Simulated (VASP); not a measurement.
# MoS2 in VASP: single point with PBEsol+D3(BJ)

Aim: the single point of MoS2 with PBEsol+D3(BJ).

Program: VASP 6.6.1. These are calculated values, not measurements. Logs are shortened: lines on timing, memory, paths and dates and some standing lists are left out, and cuts for length are marked.

### Step 1. The cell of the first run

The cell holds a sheet with vacuum, 3 atoms: a = 3.117 Å, b = 3.117 Å, c = 30.040 Å, α = 90.00°, β = 90.00°, γ = 120.00°.

### Step 2. Single point, PBEsol+D3(BJ)

INCAR

```
PREC = Accurate
ENCUT = 400
EDIFF = 1E-6
ISMEAR = 0
SIGMA = 0.03
LREAL = F
LASPH = T
NELM = 120
ALGO = Normal
ISIF = 2
LWAVE = F
LCHARG = F
LDIPOL = T
IDIPOL = 3
DIPOL = 0.5 0.5 0.285
GGA = PS
IVDW = 12
NBANDS = 20
GGA_COMPAT = F
NELMDL = -8
```

KPOINTS

```
regular mesh
0
Gamma
  12 12 1
```

POSCAR

```
MoS2
1.0
    3.1168889720      0.0000000000      0.0000000000
   -1.5584444860      2.6993050305      0.0000000000
    0.0000000000      0.0000000000     30.0399999981
S Mo
2 1
Direct
    0.6666666667      0.3333333333      0.2328845121
    0.6666666667      0.3333333333      0.3370222789
    0.3333333333      0.6666666667      0.2849533955
```

Potentials or basis: VASP PAW PBE potentials, release 64 (S, Mo_sv).

Started as:

```sh
cat potpaw_PBE.64/S/POTCAR potpaw_PBE.64/Mo_sv/POTCAR > POTCAR
mpirun -np 1 vasp_std > vasp.out
```

OUTCAR:

```text
PREC = Accurate
   ENCUT = 400
   EDIFF = 1E-6
   ISMEAR = 0
   LREAL = F
   LASPH = T
   NELM = 120
   ISIF = 2
   GGA = PS
   IVDW = 12
   NELMDL = -8
 IVDW          = 12

 ion  position               nearest neighbor table
   1  0.667  0.333  0.233-   3 2.38   3 2.38   3 2.38
   2  0.667  0.333  0.337-   3 2.38   3 2.38   3 2.38
   3  0.333  0.667  0.285-   1 2.38   2 2.38   1 2.38   2 2.38   1 2.38   2 2.38

  LATTYP: Found a hexagonal cell.
 ALAT       =     3.1168889720
 C/A-ratio  =     9.6378152279

  Lattice vectors:

 A1 = (   3.1168889720,   0.0000000000,   0.0000000000)
 A2 = (  -1.5584444860,   2.6993050305,   0.0000000000)
 A3 = (   0.0000000000,   0.0000000000,  30.0399999981)

Analysis of symmetry for initial positions (statically):
=====================================================================
 Subroutine PRICEL returns:
 Original cell was already a primitive cell.

 Routine SETGRP: Setting up the symmetry group for a
 hexagonal supercell.

 Subroutine GETGRP returns: Found 12 space group operations
 (whereof  6 operations were pure point group operations)
 out of a pool of 24 trial point group operations.

The static configuration has the point symmetry C_3v.
 The point group associated with its full space group is D_3h.

Analysis of symmetry for dynamics (positions and initial velocities):
=====================================================================
 Subroutine PRICEL returns:
 Original cell was already a primitive cell.

 Routine SETGRP: Setting up the symmetry group for a
 hexagonal supercell.

 Subroutine GETGRP returns: Found 12 space group operations
 (whereof  6 operations were pure point group operations)
 out of a pool of 24 trial point group operations.

The dynamic configuration has the point symmetry C_3v.
 The point group associated with its full space group is D_3h.

 Subroutine INISYM returns: Found 12 space group operations
 (whereof  6 operations are pure point group operations),
 and found     1 'primitive' translations

----------------------------------------------------------------------------------------

                                     Primitive cell

  volume of cell :     252.7396

  direct lattice vectors                    reciprocal lattice vectors
     3.116888972  0.000000000  0.000000000     0.320832731  0.185232863  0.000000000
    -1.558444486  2.699305031  0.000000000     0.000000000  0.370465727  0.000000000
     0.000000000  0.000000000 30.039999998     0.000000000  0.000000000  0.033288948

  length of vectors
     3.116888972  3.116888972 30.039999998     0.370465727  0.370465727  0.033288948

  position of ions in fractional coordinates (direct lattice)
     0.666666667  0.333333333  0.232884512
     0.666666667  0.333333333  0.337022279
     0.333333333  0.666666667  0.284953395

  ion indices of the primitive-cell ions
   primitive index   ion index
                 1           1
                 2           2
                 3           3

----------------------------------------------------------------------------------------

 KPOINTS: regular mesh

Automatic generation of k-mesh.
 Grid dimensions read from file:
 generate k-points for:   12   12    1

 Generating k-lattice:

  Cartesian coordinates                     Fractional coordinates (reciprocal lattice)
     0.026736061  0.015436072  0.000000000     0.083333333  0.000000000  0.000000000
     0.000000000  0.030872144  0.000000000     0.000000000  0.083333333  0.000000000
     0.000000000  0.000000000  0.033288948     0.000000000  0.000000000  1.000000000

  Length of vectors
     0.030872144  0.030872144  0.033288948

  Shift w.r.t. Gamma in fractional coordinates (k-lattice)
     0.000000000  0.000000000  0.000000000

 Subroutine IBZKPT returns following result:
 ===========================================

 Found     19 irreducible k-points:

 Following reciprocal coordinates:
            Coordinates               Weight
  0.000000  0.000000  0.000000      1.000000
  0.083333 -0.000000  0.000000      6.000000
  0.166667  0.000000  0.000000      6.000000
  0.250000  0.000000  0.000000      6.000000
  0.333333  0.000000  0.000000      6.000000
  0.416667 -0.000000  0.000000      6.000000
[... 11 lines left out ...]
  0.333333  0.250000  0.000000     12.000000
  0.333333  0.333333  0.000000      2.000000
   k-points           NKPTS =     19   k-points in BZ     NKDIM =     19   number of bands    NBANDS=     20
   number of dos      NEDOS =    301   number of ions     NIONS =      3
   total plane-waves  NPLWV =  78400
   dimension x,y,z NGX =    20 NGY =   20 NGZ =  196
   dimension x,y,z NGXF=    40 NGYF=   40 NGZF=  392
   ions per type =               2   1
   NGX,Y,Z   is equivalent  to a cutoff of  10.67, 10.67, 10.85 a.u.
   NGXF,Y,Z  is equivalent  to a cutoff of  21.33, 21.33, 21.69 a.u.
 SYSTEM =  unknown system
   PREC   = accura    normal or accurate (medium, high low for compatibility)
   ISTART =      0    job   : 0-new  1-cont  2-samecut
   ICHARG =      2    charge: 1-file 2-atom 10-const
   ISPIN  =      1    spin polarized calculation?
   LNONCOLLINEAR =      F non collinear calculations
   LSORBIT =      F    spin-orbit coupling
   LASPH  =      T    aspherical Exc in radial PAW
   ENCUT  =  400.0 eV  29.40 Ry    5.42 a.u.   5.08  5.08 48.99*2*pi/ulx,y,z
   NELM   =    120;   NELMIN=  2; NELMDL= -8     # of ELM steps
   EDIFF  = 0.1E-05   stopping-criterion for ELM
   LREAL  =      F    real-space projection
   EDIFFG = 0.1E-04   stopping-criterion for IOM
   NSW    =      0    number of steps for IOM
   IBRION =     -1    ionic relax: 0-MD 1-quasi-New 2-CG
   NFREE  =      0    steps in history (QN), initial steepest desc. (CG)
   ISIF   =      2    stress and relaxation
   ISYM   =      2    0-nonsym 1-usesym 2-fastsym
   POTIM  = 0.5000    time-step for ionic-motion
   TEBEG  =    0.0;   TEEND  =   0.0 temperature during run
   PSTRESS=    0.0 pullay stress
   NELECT =      26.0000    total number of electrons
   NUPDOWN=      -1.0000    fix difference up-down
   EMIN   =  10.00;   EMAX   =-10.00  energy-range for DOS
   EFERMI =   0.00;   METHOD = LEGACY
   ISMEAR =     0;   SIGMA  =   0.03  broadening in eV -4-tet -1-fermi 0-gaus
   EFERMI_NEDOS =   21; number of points for ismear=-14 and -15
   IALGO  =     38    algorithm
   IMIX   =      4    mixing-type and parameters
     AMIX     =   0.40;   BMIX     =  1.00
     AMIX_MAG =   1.60;   BMIX_MAG =  1.00
  volume/ion in A,a.u.               =      84.25       568.52
  Fermi-wavevector in a.u.,A,eV,Ry     =   0.767082  1.449574  8.005860  0.588414
  Thomas-Fermi vector in A             =   1.867560
   LORBIT       =      0    0 simple, 1 ext, 2 COOP (PROOUT), +10 PAW based schemes
   GGA     = PS    functional components
   LHFCALC =     F    Hartree Fock is set to
   AEXX    =    0.0000 exact exchange contribution
   IVDW    =    12    specifies the selected vdW correction
   LEPSILON=     F    determine dielectric tensor
   LRPA    =     F    only Hartree local field effects (RPA)
 non-spin polarized calculation
 Gauss-broadening in eV      SIGMA  =   0.03
  energy-cutoff  :      400.00
  volume of cell :      252.74
 maximum number of plane-waves:      4627
   NGX = 11   NGY = 11   NGZ = 97

 dipolmoment           0.000000      0.000000     -0.000006 electrons x Angstroem

 number of electron      26.0000002 magnetization

 dipolmoment           0.000000      0.000000      0.000003 electrons x Angstroem

 Free energy of the ion-electron system (eV)
  ---------------------------------------------------
  ext. energy  EPLUGINS =         0.00000000
  ---------------------------------------------------
  free energy    TOTEN  =       -23.41711112 eV

  energy without entropy =      -23.41711112  energy(sigma->0) =      -23.41711112

 E-fermi :  -2.8935     XC(G=0):  -2.6211

 val. band max:       -3.2269238316   @ k =   0.3333   0.3333   0.0000
 cond. band min:      -1.3261134249   @ k =   0.3333   0.3333   0.0000
 fundamental gap:      1.9008104067
 Fermi energy:        -2.8935239676

 k-point     1 :       0.0000    0.0000    0.0000
  band No.  band energies     occupation
      1     -63.9056      2.00000
      2     -38.1392      2.00000
      3     -37.8427      2.00000
      4     -37.8427      2.00000
      5     -17.5325      2.00000
      6     -16.1748      2.00000
[... 12 lines left out ...]
     19       2.3772      0.00000
     20       2.7444      0.00000

 k-point     2 :       0.0833   -0.0000    0.0000
  band No.  band energies     occupation
      1     -63.9022      2.00000
      2     -38.1328      2.00000
      3     -37.8748      2.00000
      4     -37.8499      2.00000
      5     -17.4192      2.00000
      6     -16.1277      2.00000
[... 12 lines left out ...]
     19       2.5194      0.00000
     20       2.8948      0.00000

 k-point     3 :       0.1667    0.0000    0.0000
  band No.  band energies     occupation
      1     -63.8931      2.00000
      2     -38.1153      2.00000
      3     -37.9623      2.00000
      4     -37.8697      2.00000
      5     -17.0963      2.00000
      6     -15.9936      2.00000
[... 12 lines left out ...]
     19       2.9359      0.00000
     20       3.3245      0.00000

 k-point     4 :       0.2500    0.0000    0.0000
  band No.  band energies     occupation
      1     -63.8805      2.00000
      2     -38.0912      2.00000
      3     -38.0800      2.00000
      4     -37.8966      2.00000
      5     -16.6156      2.00000
      6     -15.7958      2.00000
[... 314 lines left out ...]
 k-point    18 :       0.3333    0.2500    0.0000
  band No.  band energies     occupation
      1     -63.8507      2.00000
      2     -38.2292      2.00000
      3     -38.0865      2.00000
      4     -38.0342      2.00000
      5     -15.2003      2.00000
      6     -15.1869      2.00000
[... 12 lines left out ...]
     19       5.0964      0.00000
     20       6.1650      0.00000

 k-point    19 :       0.3333    0.3333    0.0000
  band No.  band energies     occupation
      1     -63.8490      2.00000
      2     -38.1938      2.00000
      3     -38.1414      2.00000
      4     -38.0310      2.00000
      5     -15.1382      2.00000
      6     -15.1086      2.00000
[... 12 lines left out ...]
     19       4.3902      0.00000
     20       6.4557      0.00000

------------------------ aborting loop because EDIFF is reached ----------------------------------------

 vacuum level on the upper side and lower side of the slab       (xc-potential included)        -0.007        -0.008

 Edisp (eV)   -0.74965

 E8    (eV) :    -0.4917

  FORCE on cell =-STRESS in cart. coord.  units (eV):
  Direction    XX          YY          ZZ          XY          YZ          ZX
  --------------------------------------------------------------------------------------
  -------------------------------------------------------------------------------------
  Total      -0.09270    -0.09270    -0.11341     0.00000     0.00000     0.00000
  in kB      -0.58767    -0.58767    -0.71893     0.00000     0.00000     0.00000
  external pressure =       -0.63 kB  Pullay stress =        0.00 kB

 VOLUME and BASIS-vectors are now :
 -----------------------------------------------------------------------------
  energy-cutoff  :      400.00
  volume of cell :      252.74
      direct lattice vectors                 reciprocal lattice vectors
     3.116888972  0.000000000  0.000000000     0.320832731  0.185232863  0.000000000
    -1.558444486  2.699305031  0.000000000     0.000000000  0.370465727  0.000000000
     0.000000000  0.000000000 30.039999998     0.000000000  0.000000000  0.033288948

 POSITION                                       TOTAL-FORCE (eV/Angst)
 -----------------------------------------------------------------------------------
      1.55844      0.89977      6.99585         0.000000     -0.000000     -0.000641
      1.55844      0.89977     10.12415         0.000000     -0.000000      0.000641
     -0.00000      1.79954      8.56000        -0.000000      0.000000      0.000000
 -----------------------------------------------------------------------------------
    total drift:                                0.000001     -0.000001      0.000044

  FREE ENERGIE OF THE ION-ELECTRON SYSTEM (eV)
  ---------------------------------------------------
  free  energy   TOTEN  =       -24.1667656233 eV

  energy  without entropy=      -24.1667656233  energy(sigma->0) =      -24.16676562

 vacuum level on the upper side and lower side of the slab         2.673         2.673
```

Run time: 1.7 min. Hardware: 1 thread of Intel Xeon 8481C, shared host; peak memory 0.3 GiB.

Results:

```yaml
Free_energy: -24.1668 eV
Band_gap_on_the_k_mesh: 1.90 eV
Dispersion_energy_per_atom: -0.250 eV
```

Levels at points of the mesh, in eV from the valence-band top:
| k point | band 11 | band 12 | band 13 | band 14 | band 15 | band 16 |
| --- | --- | --- | --- | --- | --- | --- |
| (0.00, 0.00, 0.00) | -1.42 | -1.42 | -0.17 | 2.95 | 2.95 | 3.21 |
| (0.50, 0.00, 0.00) | -2.01 | -0.83 | -0.68 | 2.50 | 2.98 | 3.98 |

Caveat: the PAW data sets were made with another functional, which shifts forces and pressure a little.
